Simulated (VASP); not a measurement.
# TiSi2 (Cmcm) in VASP: further runs

TiSi2 is run at these levels: PBEsol; tasks: single point.

Everything below comes from runs of VASP 6.6.1. Logs are shortened: lines on timing, memory, paths and dates and some standing lists are left out, and cuts for length are marked.

## 1. The cell of the first run

The structure is orthorhombic, space group Cmcm (No. 63). Conventional cell: a = 3.482 Å, b = 12.528 Å, c = 3.520 Å, α = 90.00°, β = 90.00°, γ = 90.00°. Ti (site symmetry m2m) has 10 Si at 2.53 to 2.68 Å and 2 Ti at 3.11 Å within 3.3 Å. Within 3.1 Å of Si (site symmetry m2m) lie 6 Si at 2.31 to 2.96 Å and 6 Ti at 2.53 to 2.68 Å. Within 3.3 Å of Si (site symmetry m2m) lie 8 Si at 2.48 to 2.96 Å and 4 Ti at 2.54 to 2.55 Å.

## 2. Single point, PBEsol (12.79 Å³/atom)

INCAR reads:

```
SYSTEM = TiSi2
PREC = Accurate ; ENCUT = 520
EDIFF = 1E-7 ; ISMEAR = 0
SIGMA = 0.15 ; LREAL = .False.
LASPH = .True. ; NELM = 80
ALGO = Normal ; ISIF = 2
LWAVE = .False. ; LCHARG = .False.
GGA = PS ; NBANDS = 29
```

KPOINTS reads:

```
regular mesh
0
Gamma
  14 14 12
  0 0 0
```

POSCAR reads:

```
TiSi2
1.0
    1.7408525600     -6.2640570523      0.0000000000
    1.7408525600      6.2640570523      0.0000000000
    0.0000000000      0.0000000000      3.5200096160
Ti Si
2 4
Direct
    0.8975108623      0.1024891377      0.7500000000
    0.1024891377      0.8975108623      0.2500000000
    0.5599809709      0.4400190291      0.7500000000
    0.4400190291      0.5599809709      0.2500000000
    0.2497198722      0.7502801278      0.7500000000
    0.7502801278      0.2497198722      0.2500000000
```

Potentials or basis: VASP PAW PBE potentials, release 64 (Ti_sv, Si).

The run is started by

```bash
> cat potpaw_PBE.64/Ti_sv/POTCAR potpaw_PBE.64/Si/POTCAR > POTCAR
> mpirun -np 1 vasp_std > vasp.out
```

OUTCAR:

```text
SYSTEM = TiSi2
   PREC = Accurate
   ENCUT = 520
   EDIFF = 1E-7
   ISMEAR = 0
   LREAL = .False.
   LASPH = .True.
   NELM = 80
   ISIF = 2
   GGA = PS

 ion  position               nearest neighbor table
   1  0.898  0.102  0.750-   4 2.53   4 2.53   4 2.53   4 2.53   5 2.54   5 2.54   6 2.55   6 2.55
                             3 2.68   3 2.68
   2  0.102  0.898  0.250-   3 2.53   3 2.53   3 2.53   3 2.53   6 2.54   6 2.54   5 2.55   5 2.55
                             4 2.68   4 2.68
   3  0.560  0.440  0.750-   4 2.31   4 2.31   2 2.53   2 2.53   2 2.53   2 2.53   1 2.68   1 2.68
                             5 2.95   5 2.95   6 2.96   6 2.96
   4  0.440  0.560  0.250-   3 2.31   3 2.31   1 2.53   1 2.53   1 2.53   1 2.53   2 2.68   2 2.68
                             6 2.95   6 2.95   5 2.96   5 2.96
   5  0.250  0.750  0.750-   6 2.48   6 2.48   6 2.48   6 2.48   1 2.54   1 2.54   2 2.55   2 2.55
                             3 2.95   3 2.95   4 2.96   4 2.96
   6  0.750  0.250  0.250-   5 2.48   5 2.48   5 2.48   5 2.48   2 2.54   2 2.54   1 2.55   1 2.55
                             4 2.95   4 2.95   3 2.96   3 2.96

  LATTYP: Found a base centered orthorhombic cell.
 ALAT       =     3.4817051200
 B/A-ratio  =     3.5982697192
 C/A-ratio  =     1.0110016485

  Lattice vectors:

 A1 = (   1.7408525600,  -6.2640570523,   0.0000000000)
 A2 = (   1.7408525600,   6.2640570523,   0.0000000000)
 A3 = (   0.0000000000,   0.0000000000,   3.5200096160)

Analysis of symmetry for initial positions (statically):
=====================================================================
 Subroutine PRICEL returns:
 Original cell was already a primitive cell.

 Routine SETGRP: Setting up the symmetry group for a
 base centered orthorhombic supercell.

 Subroutine GETGRP returns: Found  8 space group operations
 (whereof  4 operations were pure point group operations)
 out of a pool of  8 trial point group operations.

The static configuration has the point symmetry C_2h.
 The point group associated with its full space group is D_2h.

Analysis of symmetry for dynamics (positions and initial velocities):
=====================================================================
 Subroutine PRICEL returns:
 Original cell was already a primitive cell.

 Routine SETGRP: Setting up the symmetry group for a
 base centered orthorhombic supercell.

 Subroutine GETGRP returns: Found  8 space group operations
 (whereof  4 operations were pure point group operations)
 out of a pool of  8 trial point group operations.

The dynamic configuration has the point symmetry C_2h.
 The point group associated with its full space group is D_2h.

 Subroutine INISYM returns: Found  8 space group operations
 (whereof  4 operations are pure point group operations),
 and found     1 'primitive' translations

----------------------------------------------------------------------------------------

                                     Primitive cell

  volume of cell :      76.7700

  direct lattice vectors                    reciprocal lattice vectors
     1.740852560 -6.264057052  0.000000000     0.287215593 -0.079820474  0.000000000
     1.740852560  6.264057052  0.000000000     0.287215593  0.079820474  0.000000000
     0.000000000  0.000000000  3.520009616     0.000000000  0.000000000  0.284090133

  length of vectors
     6.501459712  6.501459712  3.520009616     0.298100830  0.298100830  0.284090133

  position of ions in fractional coordinates (direct lattice)
     0.897510862  0.102489138  0.750000000
     0.102489138  0.897510862  0.250000000
     0.559980971  0.440019029  0.750000000
     0.440019029  0.559980971  0.250000000
     0.249719872  0.750280128  0.750000000
     0.750280128  0.249719872  0.250000000

  ion indices of the primitive-cell ions
   primitive index   ion index
                 1           1
                 2           2
                 3           3
                 4           4
                 5           5
                 6           6

----------------------------------------------------------------------------------------

 KPOINTS: regular mesh

Automatic generation of k-mesh.
 Grid dimensions read from file:
 generate k-points for:   14   14   12

 Generating k-lattice:

  Cartesian coordinates                     Fractional coordinates (reciprocal lattice)
     0.020515399 -0.005701462  0.000000000     0.071428571 -0.000000000  0.000000000
     0.020515399  0.005701462  0.000000000    -0.000000000  0.071428571  0.000000000
     0.000000000  0.000000000  0.023674178     0.000000000  0.000000000  0.083333333

  Length of vectors
     0.021292916  0.021292916  0.023674178

  Shift w.r.t. Gamma in fractional coordinates (k-lattice)
     0.000000000  0.000000000  0.000000000

 Subroutine IBZKPT returns following result:
 ===========================================

 Found    399 irreducible k-points:

 Following reciprocal coordinates:
            Coordinates               Weight
  0.000000  0.000000  0.000000      1.000000
  0.071429  0.000000  0.000000      4.000000
  0.142857  0.000000  0.000000      4.000000
  0.214286  0.000000  0.000000      4.000000
  0.285714  0.000000  0.000000      4.000000
  0.357143  0.000000  0.000000      4.000000
[... 16 lines left out ...]
  0.214286  0.142857  0.000000      4.000000
  0.285714  0.142857  0.000000      4.000000
 [... further k-points ...]
   k-points           NKPTS =    399   k-points in BZ     NKDIM =    399   number of bands    NBANDS=     29
   number of dos      NEDOS =    301   number of ions     NIONS =      6
   total plane-waves  NPLWV =  64512
   dimension x,y,z NGX =    48 NGY =   48 NGZ =   28
   dimension x,y,z NGXF=    96 NGYF=   96 NGZF=   56
   ions per type =               2   4
   NGX,Y,Z   is equivalent  to a cutoff of  12.27, 12.27, 13.22 a.u.
   NGXF,Y,Z  is equivalent  to a cutoff of  24.55, 24.55, 26.45 a.u.
 SYSTEM =  TiSi2
   PREC   = accura    normal or accurate (medium, high low for compatibility)
   ISTART =      0    job   : 0-new  1-cont  2-samecut
   ICHARG =      2    charge: 1-file 2-atom 10-const
   ISPIN  =      1    spin polarized calculation?
   LNONCOLLINEAR =      F non collinear calculations
   LSORBIT =      F    spin-orbit coupling
   LASPH  =      T    aspherical Exc in radial PAW
   ENCUT  =  520.0 eV  38.22 Ry    6.18 a.u.  12.09 12.09  6.54*2*pi/ulx,y,z
   NELM   =     80;   NELMIN=  2; NELMDL= -5     # of ELM steps
   EDIFF  = 0.1E-06   stopping-criterion for ELM
   LREAL  =      F    real-space projection
   EDIFFG = 0.1E-05   stopping-criterion for IOM
   NSW    =      0    number of steps for IOM
   IBRION =     -1    ionic relax: 0-MD 1-quasi-New 2-CG
   NFREE  =      0    steps in history (QN), initial steepest desc. (CG)
   ISIF   =      2    stress and relaxation
   ISYM   =      2    0-nonsym 1-usesym 2-fastsym
   POTIM  = 0.5000    time-step for ionic-motion
   TEBEG  =    0.0;   TEEND  =   0.0 temperature during run
   PSTRESS=    0.0 pullay stress
   NELECT =      40.0000    total number of electrons
   NUPDOWN=      -1.0000    fix difference up-down
   EMIN   =  10.00;   EMAX   =-10.00  energy-range for DOS
   EFERMI =   0.00;   METHOD = LEGACY
   ISMEAR =     0;   SIGMA  =   0.15  broadening in eV -4-tet -1-fermi 0-gaus
   EFERMI_NEDOS =   21; number of points for ismear=-14 and -15
   IALGO  =     38    algorithm
   IMIX   =      4    mixing-type and parameters
     AMIX     =   0.40;   BMIX     =  1.00
     AMIX_MAG =   1.60;   BMIX_MAG =  1.00
  volume/ion in A,a.u.               =      12.79        86.34
  Fermi-wavevector in a.u.,A,eV,Ry     =   1.317339  2.489410 23.611317  1.735383
  Thomas-Fermi vector in A             =   2.447387
   LORBIT       =      0    0 simple, 1 ext, 2 COOP (PROOUT), +10 PAW based schemes
   GGA     = PS    functional components
   LHFCALC =     F    Hartree Fock is set to
   AEXX    =    0.0000 exact exchange contribution
   IVDW    =     0    specifies the selected vdW correction
   LEPSILON=     F    determine dielectric tensor
   LRPA    =     F    only Hartree local field effects (RPA)
 non-spin polarized calculation
 Gauss-broadening in eV      SIGMA  =   0.15
  energy-cutoff  :      520.00
  volume of cell :       76.77
 maximum number of plane-waves:      2106
   NGX = 25   NGY = 25   NGZ = 13

 number of electron      40.0000001 magnetization

 Free energy of the ion-electron system (eV)
  ---------------------------------------------------
  ext. energy  EPLUGINS =         0.00000000
  ---------------------------------------------------
  free energy    TOTEN  =       -43.32051049 eV

  energy without entropy =      -43.30412009  energy(sigma->0) =      -43.31231529

 E-fermi :  11.8021     XC(G=0): -12.2006

 val. band max:       11.8008659072   @ k =   0.4286   0.4286   0.1667
 cond. band min:      11.8059523490   @ k =   0.1429   0.0000   0.0000
 fundamental gap:      0.0050864419
 Fermi energy:        11.8021252980

 k-point     1 :       0.0000    0.0000    0.0000
  band No.  band energies     occupation
      1     -44.4504      2.00000
      2     -44.4290      2.00000
      3     -20.9562      2.00000
      4     -20.9357      2.00000
      5     -20.9229      2.00000
      6     -20.8967      2.00000
[... 21 lines left out ...]
     28      15.3246      0.00000
     29      15.4425      0.00000

 k-point     2 :       0.0714    0.0000    0.0000
  band No.  band energies     occupation
      1     -44.4501      2.00000
      2     -44.4287      2.00000
      3     -20.9552      2.00000
      4     -20.9352      2.00000
      5     -20.9281      2.00000
      6     -20.9012      2.00000
[... 21 lines left out ...]
     28      15.3509      0.00000
     29      15.4652      0.00000

 k-point     3 :       0.1429    0.0000    0.0000
  band No.  band energies     occupation
      1     -44.4492      2.00000
      2     -44.4280      2.00000
      3     -20.9523      2.00000
      4     -20.9426      2.00000
      5     -20.9338      2.00000
      6     -20.9137      2.00000
[... 638 lines left out ...]
      5     -20.9397      2.00000
      6     -20.9276      2.00000
[... 21 lines left out ...]
     28      15.2110      0.00000
     29      15.9676      0.00000

 k-point    24 :       0.2857    0.1429    0.0000
  band No.  band energies     occupation
      1     -44.4444      2.00000
      2     -44.4238      2.00000
      3     -21.0220      2.00000
      4     -20.9826      2.00000
      5     -20.9360      2.00000
      6     -20.9261      2.00000
[... 21 lines left out ...]
     28      15.1940      0.00000
     29      15.8327      0.00000

 [... further k-points ...]

------------------------ aborting loop because EDIFF is reached ----------------------------------------

  FORCE on cell =-STRESS in cart. coord.  units (eV):
  Direction    XX          YY          ZZ          XY          YZ          ZX
  --------------------------------------------------------------------------------------
  -------------------------------------------------------------------------------------
  Total        4.3192911     10.8708535      5.1656950      0.0000000      0.0000000      0.0000000
  in kB       90.1428972    226.8729325    107.8072079      0.0000000      0.0000000      0.0000000
  external PRESSURE =     141.6076792 kB  Pullay stress =       0.0000000 kB

 VOLUME and BASIS-vectors are now :
 -----------------------------------------------------------------------------
  energy-cutoff  :      520.00
  volume of cell :       76.77
      direct lattice vectors                 reciprocal lattice vectors
     1.740852560 -6.264057052  0.000000000     0.287215593 -0.079820474  0.000000000
     1.740852560  6.264057052  0.000000000     0.287215593  0.079820474  0.000000000
     0.000000000  0.000000000  3.520009616     0.000000000  0.000000000  0.284090133

 POSITION                                       TOTAL-FORCE (eV/Angst)
 -----------------------------------------------------------------------------------
      1.74085     -4.98006      2.64001         0.000000     -0.811112     -0.000000
      1.74085      4.98006      0.88000         0.000000      0.811112      0.000000
      1.74085     -0.75145      2.64001         0.000000     -0.625101      0.000000
      1.74085      0.75145      0.88000         0.000000      0.625101      0.000000
      1.74085      3.13554      2.64001         0.000000      0.057043     -0.000000
      1.74085     -3.13554      0.88000         0.000000     -0.057043      0.000000
 -----------------------------------------------------------------------------------
    total drift:                                0.000000     -0.000000     -0.000000

  FREE ENERGIE OF THE ION-ELECTRON SYSTEM (eV)
  ---------------------------------------------------
  free  energy   TOTEN  =       -43.3205104851 eV

  energy  without entropy=      -43.3041200897  energy(sigma->0) =      -43.31231529
```

It took 23 min on 1 thread of Intel Xeon 8259CL, shared host; peak memory 0.79 GiB.

What came out:

| Item | Value |
| --- | --- |
| Free energy | -43.3205 eV |
| Pressure | 14.2 GPa |
| Largest force | 0.811 eV/Å |
| Band gap on the k mesh | zero (bands 20 and 21 overlap by 1.03 eV) |

Forces in eV/Å, atoms in the order of the input:
```
Ti   0.000 -0.811  0.000
Ti   0.000  0.811  0.000
Si   0.000 -0.625  0.000
Si   0.000  0.625  0.000
Si   0.000  0.057  0.000
Si   0.000 -0.057  0.000
```

Caveat: the stress differs along the axes, from 9 to 23 GPa; the PAW data sets were made with another functional, which shifts forces and pressure a little.

(Continued in part 2 of 2.)
